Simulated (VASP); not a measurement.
# HF: single point with PBE

The system is HF.

```
F H
1.0
     7.20483    0.00000    0.00000
     0.00000    7.20483    0.00000
     0.00000    0.00000    7.20483
F H
10 10
Direct
  0.13366 0.03548 0.82825
  0.82452 0.25838 0.33097
  0.26600 0.70407 0.88913
  0.46735 0.05125 0.44796
  0.53697 0.28271 0.71818
  0.92488 0.98903 0.13956
  0.64203 0.74225 0.42415
  0.72797 0.57223 0.67817
  0.53432 0.43757 0.07230
  0.06035 0.61478 0.37838
  0.18138 0.90738 0.80546
  0.85225 0.14600 0.26801
  0.20901 0.61703 0.97405
  0.52756 0.93534 0.43547
  0.52054 0.19628 0.61725
  0.00785 0.01261 0.03183
  0.66586 0.67849 0.54633
  0.64658 0.46419 0.70685
  0.58033 0.36002 0.16675
  0.97030 0.52591 0.34867
```

- Program: VASP 6.6.1
- Task: single point
- Functional: PBE
- Potentials or basis: VASP PAW PBE potentials, release 64 (F, H)
- Cutoff: 520 eV
- k mesh: 1 × 1 × 1
- Occupations: fermi-dirac, width 0.02 eV
- Spin: no spin polarisation
- Dipole correction: no
- Further INCAR settings: LREAL = Auto; ALGO = Normal; EDIFF = 1e-06; NBANDS = 56

```yaml
Pressure: -0.7 GPa
Largest_force: 1.626 eV/Å
```

Forces on the atoms (eV/Å):
```
F    0.286 -1.531 -0.020
F   -0.461  0.969  0.425
F   -0.474 -0.738  0.552
F   -0.586  1.298  0.286
F    0.055  0.149  0.114
F    0.813  0.035 -1.116
F   -0.479  0.661 -0.142
F   -0.133 -0.905  1.119
F   -0.110  0.054 -0.013
F    0.319  0.184 -0.085
H   -0.540  1.398  0.549
H    0.460 -0.595 -0.517
H    0.580  0.792 -0.665
H    0.810 -1.407 -0.086
H   -0.039 -0.157 -0.327
H   -0.669 -0.098  0.715
H    0.039  0.194 -0.739
H    0.262  0.090 -0.234
H    0.178 -0.034  0.148
H   -0.313 -0.359  0.035
```

Stress tensor (GPa, compression positive):
```
-0.75 -0.48  0.65
-0.48 -0.70  0.05
 0.65  0.05 -0.71
```

Levels at points of the mesh, in eV from the Fermi level:
```csv
k point,band 38,band 39,band 40,band 41,band 42,band 43
"(0.00, 0.00, 0.00)",-0.66,-0.64,-0.50,6.08,8.20,8.91
```

It took 42 s on 1 thread of Intel(R) Xeon(R) Platinum 8259CL CPU @ 2.50GHz (Skylake/Cascade Lake), on a shared host, peak memory 0.34 GiB.

Caveat: the k points lie up to 0.87 Å⁻¹ apart, too coarse for converged energies, forces and pressures.
